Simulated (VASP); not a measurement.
# Si2Te4S (P3m1) in VASP: single point with PBE

Aim: the single point of Si2Te4S with PBE.

All numbers are computed with VASP 6.6.1; they aren't measurements. Logs are shortened: lines on timing, memory, paths and dates and some standing lists are left out, and cuts for length are marked.

## (1) The cell of the first run

Symmetry: P3m1, No. 156, trigonal system. The conventional cell has a = 3.961 Å, b = 3.961 Å, c = 13.924 Å, α = 90.00°, β = 90.00°, γ = 120.00°. Si (site symmetry 3m) has 6 Te at 2.87 Å and 1 S at 3.74 Å within 3.8 Å. Within 3.7 Å of Si (site symmetry 3m) lie 6 Te at 2.82 to 2.92 Å. Within 3.2 Å of Te (site symmetry 3m) lie 1 S at 2.40 Å and 3 Si at 2.92 Å. Within 3.8 Å of Te (site symmetry 3m) lie 3 Si at 2.87 Å and 3 S at 3.05 Å and 1 Te at 3.46 Å. Within 3.8 Å of Te (site symmetry 3m) lie 3 Si at 2.87 Å and 4 Te at 3.46 Å. Within 3.7 Å of Te (site symmetry 3m) lie 3 Si at 2.82 Å and 4 Te at 3.45 to 3.46 Å. Within 3.2 Å of S (site symmetry 3m) lie 4 Te at 2.40 to 3.05 Å.

The cell was generated, and may not be a known phase.

## (2) Single point, PBE

INCAR

```
  PREC = Accurate
  ENCUT = 500
  EDIFF = 1E-6
  ISMEAR = 0
  SIGMA = 0.2
  LREAL = F
  LASPH = T
  NELM = 120
  ALGO = Normal
  ISIF = 2
  LWAVE = F
  LCHARG = F
  GGA = PE
  NBANDS = 28
  GGA_COMPAT = F
```

KPOINTS

```
Automatic mesh
0
Gamma
  5 5 2
```

POSCAR

```
Si2Te4S
1.0
    3.9614954800     -0.0000000030      0.0000000000
   -1.9807477374      3.4307557242      0.0000000000
    0.0000000000      0.0000000000     13.9239326649
Si Te S
2 4 1
Direct
    0.3333333333      0.6666666667      0.7861018293
    0.0000000000      0.0000000000      0.2153861634
    0.3333333333      0.6666666667      0.3451973093
    0.0000000000      0.0000000000      0.6621759624
    0.0000000000      0.0000000000      0.9108186811
    0.3333333333      0.6666666667      0.0970913780
    0.3333333333      0.6666666667      0.5172276964
```

Potentials or basis: VASP PAW PBE potentials, release 64 (Si, Te, S).

The run is started by

```
$ cat potpaw_PBE.64/Si/POTCAR potpaw_PBE.64/Te/POTCAR potpaw_PBE.64/S/POTCAR > POTCAR
$ mpirun -np 1 vasp_std > vasp.out
```

OUTCAR:

```text
PREC = Accurate
   ENCUT = 500
   EDIFF = 1E-6
   ISMEAR = 0
   LREAL = F
   LASPH = T
   NELM = 120
   ISIF = 2
   GGA = PE

 ion  position               nearest neighbor table
   1  0.333  0.667  0.786-   4 2.87   4 2.87   4 2.87   5 2.87   5 2.87   5 2.87
   2  0.000  0.000  0.215-   6 2.82   6 2.82   6 2.82   3 2.92   3 2.92   3 2.92
   3  0.333  0.667  0.345-   7 2.40   2 2.92   2 2.92   2 2.92   6 3.45
   4  0.000  0.000  0.662-   1 2.87   1 2.87   1 2.87   7 3.05   7 3.05   7 3.05   5 3.46
   5  0.000  0.000  0.911-   1 2.87   1 2.87   1 2.87   6 3.46   6 3.46   6 3.46   4 3.46
   6  0.333  0.667  0.097-   2 2.82   2 2.82   2 2.82   3 3.45   5 3.46   5 3.46   5 3.46
   7  0.333  0.667  0.517-   3 2.40   4 3.05   4 3.05   4 3.05

  LATTYP: Found a hexagonal cell.
 ALAT       =     3.9614954800
 C/A-ratio  =     3.5148172540

  Lattice vectors:

 A1 = (   3.9614954800,  -0.0000000030,   0.0000000000)
 A2 = (  -1.9807477374,   3.4307557242,   0.0000000000)
 A3 = (   0.0000000000,   0.0000000000,  13.9239326649)

Analysis of symmetry for initial positions (statically):
=====================================================================
 Subroutine PRICEL returns:
 Original cell was already a primitive cell.

 Routine SETGRP: Setting up the symmetry group for a
 hexagonal supercell.

 Subroutine GETGRP returns: Found  6 space group operations
 (whereof  6 operations were pure point group operations)
 out of a pool of 24 trial point group operations.

The static configuration has the point symmetry C_3v.

Analysis of symmetry for dynamics (positions and initial velocities):
=====================================================================
 Subroutine PRICEL returns:
 Original cell was already a primitive cell.

 Routine SETGRP: Setting up the symmetry group for a
 hexagonal supercell.

 Subroutine GETGRP returns: Found  6 space group operations
 (whereof  6 operations were pure point group operations)
 out of a pool of 24 trial point group operations.

The dynamic configuration has the point symmetry C_3v.

 Subroutine INISYM returns: Found  6 space group operations
 (whereof  6 operations are pure point group operations),
 and found     1 'primitive' translations

----------------------------------------------------------------------------------------

                                     Primitive cell

  volume of cell :     189.2391

  direct lattice vectors                    reciprocal lattice vectors
     3.961495480 -0.000000003  0.000000000     0.252429923  0.145740484  0.000000000
    -1.980747737  3.430755724  0.000000000     0.000000000  0.291480968  0.000000000
     0.000000000  0.000000000 13.923932665     0.000000000  0.000000000  0.071818790

  length of vectors
     3.961495480  3.961495480 13.923932665     0.291480968  0.291480968  0.071818790

  position of ions in fractional coordinates (direct lattice)
     0.333333333  0.666666667  0.786101829
     0.000000000  0.000000000  0.215386163
     0.333333333  0.666666667  0.345197309
     0.000000000  0.000000000  0.662175962
     0.000000000  0.000000000  0.910818681
     0.333333333  0.666666667  0.097091378
     0.333333333  0.666666667  0.517227696

  ion indices of the primitive-cell ions
   primitive index   ion index
                 1           1
                 2           2
                 3           3
                 4           4
                 5           5
                 6           6
                 7           7

----------------------------------------------------------------------------------------

 KPOINTS: Automatic mesh

Automatic generation of k-mesh.
 Grid dimensions read from file:
 generate k-points for:    5    5    2

 Generating k-lattice:

  Cartesian coordinates                     Fractional coordinates (reciprocal lattice)
     0.050485985  0.029148097  0.000000000     0.200000000  0.000000000  0.000000000
     0.000000000  0.058296194  0.000000000    -0.000000000  0.200000000  0.000000000
     0.000000000  0.000000000  0.035909395     0.000000000  0.000000000  0.500000000

  Length of vectors
     0.058296194  0.058296194  0.035909395

  Shift w.r.t. Gamma in fractional coordinates (k-lattice)
     0.000000000  0.000000000  0.000000000

 Subroutine IBZKPT returns following result:
 ===========================================

 Found     10 irreducible k-points:

 Following reciprocal coordinates:
            Coordinates               Weight
  0.000000  0.000000  0.000000      1.000000
  0.200000  0.000000  0.000000      6.000000
  0.400000  0.000000  0.000000      6.000000
  0.200000  0.200000  0.000000      6.000000
  0.400000  0.200000  0.000000      6.000000
  0.000000  0.000000  0.500000      1.000000
  0.200000  0.000000  0.500000      6.000000
  0.400000  0.000000  0.500000      6.000000
  0.200000  0.200000  0.500000      6.000000
  0.400000  0.200000  0.500000      6.000000
   k-points           NKPTS =     10   k-points in BZ     NKDIM =     10   number of bands    NBANDS=     28
   number of dos      NEDOS =    301   number of ions     NIONS =      7
   total plane-waves  NPLWV =  97200
   dimension x,y,z NGX =    30 NGY =   30 NGZ =  108
   dimension x,y,z NGXF=    60 NGYF=   60 NGZF=  216
   ions per type =               2   4   1
   NGX,Y,Z   is equivalent  to a cutoff of  12.59, 12.59, 12.89 a.u.
   NGXF,Y,Z  is equivalent  to a cutoff of  25.18, 25.18, 25.79 a.u.
 SYSTEM =  unknown system
   PREC   = accura    normal or accurate (medium, high low for compatibility)
   ISTART =      0    job   : 0-new  1-cont  2-samecut
   ICHARG =      2    charge: 1-file 2-atom 10-const
   ISPIN  =      1    spin polarized calculation?
   LNONCOLLINEAR =      F non collinear calculations
   LSORBIT =      F    spin-orbit coupling
   LASPH  =      T    aspherical Exc in radial PAW
   ENCUT  =  500.0 eV  36.75 Ry    6.06 a.u.   7.22  7.22 25.39*2*pi/ulx,y,z
   NELM   =    120;   NELMIN=  2; NELMDL= -5     # of ELM steps
   EDIFF  = 0.1E-05   stopping-criterion for ELM
   LREAL  =      F    real-space projection
   EDIFFG = 0.1E-04   stopping-criterion for IOM
   NSW    =      0    number of steps for IOM
   IBRION =     -1    ionic relax: 0-MD 1-quasi-New 2-CG
   NFREE  =      0    steps in history (QN), initial steepest desc. (CG)
   ISIF   =      2    stress and relaxation
   ISYM   =      2    0-nonsym 1-usesym 2-fastsym
   POTIM  = 0.5000    time-step for ionic-motion
   TEBEG  =    0.0;   TEEND  =   0.0 temperature during run
   PSTRESS=    0.0 pullay stress
   NELECT =      38.0000    total number of electrons
   NUPDOWN=      -1.0000    fix difference up-down
   EMIN   =  10.00;   EMAX   =-10.00  energy-range for DOS
   EFERMI =   0.00;   METHOD = LEGACY
   ISMEAR =     0;   SIGMA  =   0.20  broadening in eV -4-tet -1-fermi 0-gaus
   EFERMI_NEDOS =   21; number of points for ismear=-14 and -15
   IALGO  =     38    algorithm
   IMIX   =      4    mixing-type and parameters
     AMIX     =   0.40;   BMIX     =  1.00
     AMIX_MAG =   1.60;   BMIX_MAG =  1.00
  volume/ion in A,a.u.               =      27.03       182.44
  Fermi-wavevector in a.u.,A,eV,Ry     =   0.958662  1.811609 12.504214  0.919034
  Thomas-Fermi vector in A             =   2.087790
   LORBIT       =      0    0 simple, 1 ext, 2 COOP (PROOUT), +10 PAW based schemes
   GGA     = PE    functional components
   LHFCALC =     F    Hartree Fock is set to
   AEXX    =    0.0000 exact exchange contribution
   IVDW    =     0    specifies the selected vdW correction
   LEPSILON=     F    determine dielectric tensor
   LRPA    =     F    only Hartree local field effects (RPA)
 non-spin polarized calculation
 Gauss-broadening in eV      SIGMA  =   0.20
  energy-cutoff  :      500.00
  volume of cell :      189.24
 maximum number of plane-waves:      4845
 NGX is ok and might be reduce to    30

 number of electron      38.0000002 magnetization

 Free energy of the ion-electron system (eV)
  ---------------------------------------------------
  ext. energy  EPLUGINS =         0.00000000
  ---------------------------------------------------
  free energy    TOTEN  =       -25.50490825 eV

  energy without entropy =      -25.45441824  energy(sigma->0) =      -25.47966325

 E-fermi :   6.2532     XC(G=0):  -9.4237

 val. band max:        6.1523221462   @ k =   0.4000   0.0000   0.0000
 cond. band min:       6.2590679352   @ k =   0.2000   0.0000   0.0000
 fundamental gap:      0.1067457891
 Fermi energy:         6.2531782980

 k-point     1 :       0.0000    0.0000    0.0000
  band No.  band energies     occupation
      1      -7.8364      2.00000
      2      -6.8524      2.00000
      3      -6.8181      2.00000
      4      -5.2521      2.00000
      5      -4.7328      2.00000
      6      -0.5645      2.00000
[... 20 lines left out ...]
     27       9.2802      0.00000
     28      10.3279      0.00000

 k-point     2 :       0.2000    0.0000    0.0000
  band No.  band energies     occupation
      1      -7.5971      2.00000
      2      -6.5155      2.00000
      3      -6.4530      2.00000
      4      -4.9805      2.00000
      5      -4.5119      2.00000
      6      -0.5858      2.00000
[... 20 lines left out ...]
     27       9.6834      0.00000
     28      10.2713      0.00000

 k-point     3 :       0.4000    0.0000    0.0000
  band No.  band energies     occupation
      1      -7.1620      2.00000
      2      -5.7148      2.00000
      3      -5.5927      2.00000
      4      -4.4913      2.00000
      5      -4.1132      2.00000
      6      -1.5691      2.00000
[... 182 lines left out ...]
      3      -5.4491      2.00000
      4      -4.9748      2.00000
      5      -3.9588      2.00000
      6      -1.1490      2.00000
[... 20 lines left out ...]
     27       9.9614      0.00000
     28      10.2543      0.00000

 k-point    10 :       0.4000    0.2000    0.5000
  band No.  band energies     occupation
      1      -7.0220      2.00000
      2      -5.4103      2.00000
      3      -5.1007      2.00000
      4      -4.4597      2.00000
      5      -3.9532      2.00000
      6      -1.8286      2.00000
[... 20 lines left out ...]
     27      10.2371      0.00000
     28      10.5679      0.00000

------------------------ aborting loop because EDIFF is reached ----------------------------------------

  FORCE on cell =-STRESS in cart. coord.  units (eV):
  Direction    XX          YY          ZZ          XY          YZ          ZX
  --------------------------------------------------------------------------------------
  -------------------------------------------------------------------------------------
  Total       -0.0042054     -0.0042054     -0.0455590     -0.0000000      0.0000000      0.0000000
  in kB       -0.0356043     -0.0356043     -0.3857216     -0.0000000      0.0000000      0.0000000
  external PRESSURE =      -0.1523101 kB  Pullay stress =       0.0000000 kB

 VOLUME and BASIS-vectors are now :
 -----------------------------------------------------------------------------
  energy-cutoff  :      500.00
  volume of cell :      189.24
      direct lattice vectors                 reciprocal lattice vectors
     3.961495480 -0.000000003  0.000000000     0.252429923  0.145740484  0.000000000
    -1.980747737  3.430755724  0.000000000     0.000000000  0.291480968  0.000000000
     0.000000000  0.000000000 13.923932665     0.000000000  0.000000000  0.071818790

 POSITION                                       TOTAL-FORCE (eV/Angst)
 -----------------------------------------------------------------------------------
      0.00000      2.28717     10.94563         0.000000      0.000000      0.001320
      0.00000      0.00000      2.99902         0.000000     -0.000000      0.007013
      0.00000      2.28717      4.80650        -0.000000     -0.000000      0.015021
      0.00000      0.00000      9.22009        -0.000000     -0.000000     -0.010711
      0.00000      0.00000     12.68218         0.000000     -0.000000      0.018179
      0.00000      2.28717      1.35189        -0.000000      0.000000     -0.016390
      0.00000      2.28717      7.20184         0.000000     -0.000000     -0.014432
 -----------------------------------------------------------------------------------
    total drift:                                0.000000     -0.000000     -0.000474

  FREE ENERGIE OF THE ION-ELECTRON SYSTEM (eV)
  ---------------------------------------------------
  free  energy   TOTEN  =       -25.5049082542 eV

  energy  without entropy=      -25.4544182443  energy(sigma->0) =      -25.47966325
```

Wall time 1.8 min (1 thread of Intel Xeon 8481C, shared host); peak memory 0.32 GiB.

What came out:

* Free energy: -25.5049 eV
* Pressure: 0.0 GPa
* Largest force: 0.018 eV/Å
* Band gap on the k mesh: zero (bands 19 and 20 overlap by 0.96 eV)

Forces in eV/Å, atoms in the order of the input:
```
Si   0.000  0.000  0.001
Si   0.000  0.000  0.007
Te   0.000  0.000  0.015
Te   0.000  0.000 -0.011
Te   0.000  0.000  0.018
Te   0.000  0.000 -0.016
S    0.000  0.000 -0.014
```

Caveat: the k points lie up to 0.37 Å⁻¹ apart, too coarse for converged energies and pressures of a metal; spin-orbit coupling is left out, which moves the levels of the heavy elements.

The gap in the log of VASP goes by the Fermi energy; the results here count the filled bands.